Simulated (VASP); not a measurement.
Set up this calculation in VASP 6.6.1, as the native input.

```yaml
Task: single point
Functional: r2SCAN
Potentials_or_basis: VASP PAW PBE potentials, release 64 (Bi_d, Cr_pv, F)
Cutoff: 520 eV
k_mesh: 5 × 5 × 5
Occupations: fermi-dirac, width 0.1 eV
Spin: no spin polarisation
Dipole_correction: no
Further_INCAR_settings: ALGO = Normal; EDIFF = 1e-07; NBANDS = 32
```

Crystal: CrBiF3.

```xyz
5
Lattice="3.8282 0.0000 0.0000 0.0000 3.8282 0.0000 0.0000 0.0000 3.8282" Properties=species:S:1:pos:R:3 pbc="T T T"
Bi    1.9141    1.9141    1.9141
Cr    0.0000    0.0000    0.0000
F     1.9141    0.0000    0.0000
F     0.0000    1.9141    0.0000
F     0.0000    0.0000    1.9141
```

These files were run (other wordings do the same):

POSCAR

```
CrBiF3
1.0
    3.8281916900      0.0000000000      0.0000000000
    0.0000000000      3.8281916900      0.0000000000
    0.0000000000      0.0000000000      3.8281916900
Bi Cr F
1 1 3
Direct
    0.5000000000      0.5000000000      0.5000000000
    0.0000000000      0.0000000000      0.0000000000
    0.5000000000      0.0000000000      0.0000000000
    0.0000000000      0.5000000000      0.0000000000
    0.0000000000      0.0000000000      0.5000000000
```

INCAR.step1

```
SYSTEM = CrBiF3
  PREC = Accurate
  ENCUT = 520
  ISMEAR = -1
  SIGMA = 0.1
  LREAL = .False.
  LASPH = .True.
  NELM = 100
  NBANDS = 32
  GGA = PE
  ALGO = Normal
  EDIFF = 1E-4
  LWAVE = .True.
  LCHARG = .False.
```

INCAR.step2

```
SYSTEM = CrBiF3
  PREC = Accurate
  ENCUT = 520
  EDIFF = 1E-7
  ISMEAR = -1
  SIGMA = 0.1
  LREAL = .False.
  LASPH = .True.
  NELM = 100
  ALGO = Normal
  ISIF = 2
  LWAVE = .False.
  LCHARG = .False.
  METAGGA = R2SCAN
  LMIXTAU = .True.
  NBANDS = 32
  ISTART = 1
```

KPOINTS

```
regular mesh
0
Gamma
  5 5 5
  0 0 0
```

Potentials or basis: VASP PAW PBE potentials, release 64 (Bi_d, Cr_pv, F).

Run with:

```console
$ cat potpaw_PBE.64/Bi_d/POTCAR potpaw_PBE.64/Cr_pv/POTCAR potpaw_PBE.64/F/POTCAR > POTCAR
$ cp INCAR.step1 INCAR
$ mpirun -np 1 vasp_std > vasp.out
$ cp INCAR.step2 INCAR
$ mpirun -np 1 vasp_std > vasp.out
```

Results of the run:

```yaml
Pressure: 36.0 GPa
Band_gap_on_the_k_mesh: zero (band 24 reaches 10.55 eV, above the bottom of band 25 at 9.82 eV)
```

Caveat: the PAW data sets were made with another functional, which shifts forces and pressure a little; spin-orbit coupling is left out, which moves the levels of the heavy elements; the run has no spin polarisation; semilocal functionals often make such compounds metallic where correlation or magnetic order opens a gap, which also shifts bond lengths.

Run time: 51 s on 1 thread of Intel(R) Xeon(R) Platinum 8488C (Sapphire Rapids) (shared host), peak memory 0.17 GiB.
